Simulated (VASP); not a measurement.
Here is a VASP 6.6.1 calculation.

INCAR

```
  ALGO = Normal
  EDIFF = 1E-6
  ENCUT = 520
  GGA = PS
  GGA_COMPAT = False
  ISIF = 2
  ISMEAR = -1
  ISPIN = 2
  ISYM = 0
  LASPH = True
  LCHARG = False
  LMAXMIX = 4
  LORBIT = 11
  LREAL = Auto
  LWAVE = False
  MAGMOM = 0 0 0 0 0 0 0 0 0.143 0 0 0 0 0 0 0 0.143 0.143 0 0 0 0 0 0 0.143 0 0 0 0.143 0 0 0 0.143 0 0.143 0 0 0 0 0
  NBANDS = 182
  NELECT = 305.0
  NELM = 200
  PREC = Accurate
  SIGMA = 0.05
```

Contents of KPOINTS:

```
Automatic mesh
0
Gamma
  1 1 1
  0.25 0.25 0.25
```

Contents of POSCAR:

```
K8Ta7AgO24
1.0
    7.9708780000      0.0000000000      0.0000000000
    0.0000000000      7.9708780000      0.0000000000
    0.0000000000      0.0000000000      7.9708780000
K Ag Ta O
8 1 7 24
Direct
    0.0031820000      0.0032400000      0.0038520000
    0.0029640000      0.0029450000      0.4971760000
    0.0030910000      0.4962470000      0.0037420000
    0.0030240000      0.4965720000      0.4973080000
    0.4965460000      0.0029160000      0.0035820000
    0.4964670000      0.0032430000      0.4971400000
    0.4966110000      0.4965510000      0.0037050000
    0.4963760000      0.4962520000      0.4970420000
    0.2497760000      0.2497420000      0.2504390000
    0.2497950000      0.2497490000      0.7504440000
    0.2497870000      0.7497380000      0.2504310000
    0.2498420000      0.7497460000      0.7504320000
    0.7497720000      0.2497370000      0.2504350000
    0.7497940000      0.2497750000      0.7504330000
    0.7497880000      0.7497370000      0.2504500000
    0.7498420000      0.7497760000      0.7504480000
    0.2491850000      0.2493120000      0.9915430000
    0.2503560000      0.2501720000      0.5093340000
    0.2497510000      0.7495530000      0.9990380000
    0.2497650000      0.7499220000      0.5018360000
    0.7495130000      0.2497130000      0.9989830000
    0.7500350000      0.2497300000      0.5019040000
    0.7497640000      0.7497250000      0.0000070000
    0.7497620000      0.7497360000      0.5008770000
    0.9909100000      0.2492630000      0.2498880000
    0.9982980000      0.2497370000      0.7501650000
    0.9983670000      0.7495440000      0.2504270000
    0.9993210000      0.7497240000      0.7504390000
    0.5086440000      0.2502070000      0.2510290000
    0.5012410000      0.2497500000      0.7507150000
    0.5011720000      0.7499390000      0.2504480000
    0.5001950000      0.7497340000      0.7504290000
    0.2493250000      0.9911060000      0.2500230000
    0.2497530000      0.9982450000      0.7502380000
    0.2502160000      0.5083730000      0.2508460000
    0.2497720000      0.5012320000      0.7506390000
    0.7495560000      0.9982460000      0.2504340000
    0.7497560000      0.9992830000      0.7504340000
    0.7500010000      0.5012200000      0.2504480000
    0.7497630000      0.5001850000      0.7504480000
```

Potentials or basis: VASP PAW PBE potentials, release 64 (K_sv, Ag, Ta_pv, O).

Command:

```console
$ cat potpaw_PBE.64/K_sv/POTCAR potpaw_PBE.64/Ag/POTCAR potpaw_PBE.64/Ta_pv/POTCAR potpaw_PBE.64/O/POTCAR > POTCAR
$ mpirun -np 1 vasp_std > vasp.out
```

Question: Estimate the site moments.

Answer: K -0.00; Ag +0.34; Ta +0.02, -0.00 (each value once); O +0.10, +0.00, -0.00, +0.09 (each value once) μB.

Question: Predict the net moment.

Answer: 1.00 μB per cell.

Forces in eV/Å, atoms in the order of the input:
```
K   -0.003 -0.006  0.000
K    0.005  0.006 -0.003
K    0.003 -0.001  0.006
K    0.004 -0.010 -0.006
K   -0.006  0.006  0.010
K   -0.005 -0.002 -0.003
K   -0.009 -0.009  0.007
K    0.001  0.003  0.005
Ag   0.001  0.001 -0.003
Ta  -0.001 -0.001  0.000
Ta  -0.001  0.000  0.002
Ta  -0.002 -0.001  0.002
Ta   0.001 -0.001  0.002
Ta  -0.002 -0.001  0.001
Ta  -0.001  0.000  0.001
Ta  -0.003 -0.002  0.001
O    0.021  0.016  0.117
O   -0.021 -0.015 -0.117
O    0.002  0.007  0.005
O   -0.001 -0.006 -0.008
O    0.010  0.002  0.011
O   -0.008 -0.001 -0.012
O    0.001  0.002  0.004
O    0.001  0.001 -0.006
O    0.115  0.018  0.020
O    0.017  0.001  0.008
O    0.008  0.007  0.000
O    0.008  0.001 -0.002
O   -0.115 -0.016 -0.022
O   -0.014 -0.001 -0.010
O   -0.007 -0.006 -0.003
O   -0.003  0.002  0.000
O    0.018  0.095  0.014
O    0.000  0.017  0.006
O   -0.017 -0.093 -0.017
O    0.000 -0.015 -0.008
O    0.007  0.015  0.000
O    0.001  0.008 -0.001
O   -0.006 -0.014 -0.002
O    0.002 -0.006 -0.001
```

Caveat: the k points lie up to 0.39 Å⁻¹ apart; the cell carries a net charge on a neutralising background, which shifts energy and pressure; the PAW data sets were made with another functional, which shifts forces and pressure a little.

Cost: the PBEsol single point behind this (40 atoms in its input) took 39 min of wall time on one MPI rank of AMD EPYC 7R13. The host was shared with other jobs, which can slow a run.
